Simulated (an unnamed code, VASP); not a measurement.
One calculation of InSb, two programs

INCAR

```
PREC = Accurate
ENCUT = 520
EDIFF = 1E-7
ISMEAR = 0
SIGMA = 0.1
LREAL = F
LASPH = T
NELM = 60
ALGO = Normal
ISIF = 2
LWAVE = F
LCHARG = F
GGA = PE
NBANDS = 26
```

The input KPOINTS:

```
regular mesh
0
Gamma
  10 10 16
```

POSCAR

```
InSb
1.0
    5.9204200000      0.0000000000      0.0000000000
    0.0000000000      5.9380040000      0.0000000000
    0.0000000000      0.0000000000      3.2224990000
In Sb
2 2
Direct
    0.0000000000      0.0000000000      0.0088050000
    0.5000000000      0.5000000000      0.9911950000
    0.0000000000      0.5000000000      0.2769970000
    0.5000000000      0.0000000000      0.7230030000
```

Input for the unnamed code:

```yaml
crystal:
  lattice:
    - [5.92042, 0.0, 0.0]
    - [0.0, 5.938004, 0.0]
    - [0.0, 0.0, 3.222499]
  atoms:
    - { symbol: In, position: [0.0, 0.0, 0.008805] }
    - { symbol: In, position: [0.5, 0.5, 0.991195] }
    - { symbol: Sb, position: [0.0, 0.5, 0.276997] }
    - { symbol: Sb, position: [0.5, 0.0, 0.723003] }
basis:
  ecutwfc: 420
kpoints:
  mp_grid: { grid: [10, 10, 16] }
hamiltonian:
  xc: pbe
scf:
  occupations: { method: gaussian, width: 0.1 }
output:
  forces: true
  stress: true
  eigenvalues: true
```

Alike in both runs: task single point; functional PBE; k mesh 10 × 10 × 16; occupations gaussian, width 0.1 eV; no spin polarisation.

|  | VASP | unnamed code |
| --- | --- | --- |
| version | VASP 6.6.1 | unnamed code |
| potentials or method | VASP PAW PBE potentials, release 64 (In_d, Sb) | scalar-relativistic, plane waves, PAW |
| plane-wave cutoff (eV) | 520 | 420 |
| valence electrons in the cell | 36 | 56 |

The unnamed code gave:

| Quantity | Value |
| --- | --- |
| gap on the k mesh at the Fermi level (eV) | none |
| pressure (GPa) | 0.0 |
| traceless stress, the component that is largest in VASP (GPa) | 0.75 |
| rms of the force components (eV/Å) | 0.021 |

**Question.** Estimate VASP's values.

**Answer.** gap on the k mesh at the Fermi level (eV): none; pressure (GPa): 0.0; traceless stress, the component that is largest in VASP (GPa): 0.73; rms of the force components (eV/Å): 0.021.

Atom by atom the forces differ by 0.000 eV/Å (rms over components). A gap of «none» marks a metal or a gap that the smearing closes. VASP's potentials hold 36 valence electrons a cell and the unnamed code's 56, so a difference there can come from the potentials and not from the codes.

Spin-orbit coupling is off throughout.

Cost of the runs:

|  | unnamed code | VASP |
| --- | --- | --- |
| wall time | 95 s | not given |
| run on | 1 thread | 1 core |
| processor | Intel Xeon at 2.7 GHz | Intel Xeon 8259CL |
| launch command | `dft run input.yaml --threads 1 --pin off --max-ram 2560MiB --backend cpu --events-out ev --progress --plain --runs-dir out` | `mpirun -np 1 vasp_std > vasp.out` |

Each run was timed once on a host shared with other jobs, which can slow it. A time includes anything else that the run computed. The unnamed code was a development build.
